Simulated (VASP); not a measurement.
Here is a VASP 6.6.1 calculation.

The input INCAR:

```
PREC = Accurate
ENCUT = 520
EDIFF = 1E-6
ISMEAR = 0
SIGMA = 0.05
LREAL = F
LASPH = T
NELM = 120
ALGO = Normal
ISIF = 2
LWAVE = F
LCHARG = F
GGA = PS
NBANDS = 50
GGA_COMPAT = F
```

KPOINTS

```
Automatic mesh
0
Gamma
  1 1 1
  0.5 0.5 0.5
```

POSCAR

```
Mg4ZnSi3P8
1.0
    5.7329520000     -0.0000350000     -0.0000070000
   -0.0000350000      5.7329520000     -0.0000070000
   -0.0000120000     -0.0000120000     10.0822180000
Mg Si Zn P
4 3 1 8
Direct
    0.0036610000      0.9951620000      0.9932050000
    0.0099710000      0.5040760000      0.2517130000
    0.5151480000      0.9955640000      0.7482990000
    0.5139890000      0.5039680000      0.5021450000
    0.0141290000      0.0233480000      0.5059430000
    0.5069800000      0.5060950000      0.0157500000
    0.0050840000      0.5018020000      0.7488530000
    0.4918940000      0.0182860000      0.2612050000
    0.2841150000      0.2561220000      0.1299560000
    0.1987800000      0.2668420000      0.6220900000
    0.7233100000      0.7632830000      0.1214620000
    0.7244480000      0.1882160000      0.3704600000
    0.2612970000      0.7795710000      0.3842910000
    0.2503780000      0.7287640000      0.8643570000
    0.8000730000      0.7257490000      0.6084720000
    0.7392840000      0.2752420000      0.8754110000
```

Potentials or basis: VASP PAW PBE potentials, release 64 (Mg, Si, Zn, P).

Launch:

```sh
$ cat potpaw_PBE.64/Mg/POTCAR potpaw_PBE.64/Si/POTCAR potpaw_PBE.64/Zn/POTCAR potpaw_PBE.64/P/POTCAR > POTCAR
$ mpirun -np 1 vasp_std > vasp.out
```

Task: Predict the pressure.

Result: 5.2 GPa.

Task: Estimate the largest force.

Result: 5.517 eV/Å.

Stress tensor (GPa, compression positive):
```
5.21 2.16 2.22
2.16 4.41 1.94
2.22 1.94 5.99
```

Caveat: the k points lie up to 1.10 Å⁻¹ apart, too coarse for converged energies, forces and pressures; the PAW data sets were made with another functional, which shifts forces and pressure a little.

The PBEsol single point behind this (16 atoms in its input) took 67 s of wall time on one MPI rank of Intel Xeon (Emerald Rapids). The host was shared, so the time is rough.
